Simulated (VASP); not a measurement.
Wanted: the native input for a VASP 6.6.1 run.

```
Task                   : single point
Functional             : PBE
Potentials or basis    : VASP PAW PBE potentials, release 64 (Ni, C)
Cutoff                 : 600 eV
k mesh                 : 1 × 1 × 1
Occupations            : fermi-dirac, width 0.1 eV
Spin                   : collinear spin, antiferromagnetic start
Starting moments       : [1.0, -1.0, -1.0, 1.0, 0.0, 0.0, 0.0, 0.0] μB
Dipole correction      : no
Further INCAR settings : ALGO = Normal; EDIFF = 1e-06; NBANDS = 42
```

The structure of NiC lies in POSCAR:

```
NiC
1.0
    4.7168316108      0.0000000000      0.0000000000
    0.0000000000      4.7168316108      0.0000000000
    0.0000000000      0.0000000000      2.3584158049
Ni C
4 4
Direct
    0.0041960780     -0.0085882350      0.0172156860
   -0.0037254900      0.4968235290      0.0223137250
    0.4903137250     -0.0070980390      0.0170588240
    0.5069411760      0.5096078430      0.0263137250
    0.2468235290      0.2563921570      0.5105490200
    0.2600000000      0.7593725490      0.5264705880
    0.7589803920      0.2423529410      0.5108627450
    0.7417254900      0.7507450980      0.5294509800
```

One way to write it, as run:

INCAR

```
SYSTEM = NiC
PREC = Accurate
ENCUT = 600
EDIFF = 1E-6
ISMEAR = -1
SIGMA = 0.1
LREAL = .False.
LASPH = .True.
NELM = 200
ALGO = Normal
ISIF = 2
LWAVE = .False.
LCHARG = .True.
ISPIN = 2
MAGMOM = 1 -1 -1 1 0 0 0 0
LORBIT = 11
LMAXMIX = 4
GGA = PE
LELF = .True.
LVHAR = .True.
NBANDS = 42
GGA_COMPAT = .False.
```

KPOINTS

```
regular mesh
0
Gamma
  1 1 1
  0 0 0
```

Potentials or basis: VASP PAW PBE potentials, release 64 (Ni, C).

Run with:

```bash
$ cat potpaw_PBE.64/Ni/POTCAR potpaw_PBE.64/C/POTCAR > POTCAR
$ mpirun -np 1 vasp_gam > vasp.out
```

Results of the run:

| Property | Result |
| --- | --- |
| Pressure | 83.1 GPa |
| Largest force | 4.102 eV/Å |
| Band gap on the k mesh | 0.23 eV |
| Net moment | 0.00 μB per cell |
| Valence electrons inside the program's atomic spheres | Ni 10.28, 10.23, 10.31, 10.26; C 2.29, 2.31, 2.30 |

Caveat: the k points lie up to 2.66 Å⁻¹ apart; forces of over 1 eV/Å act on the atoms, so gaps and moduli don't describe the material at rest.

Run time: 3 min on 1 thread of Intel Xeon 8259CL, with other jobs on the host, peak memory 0.19 GiB.
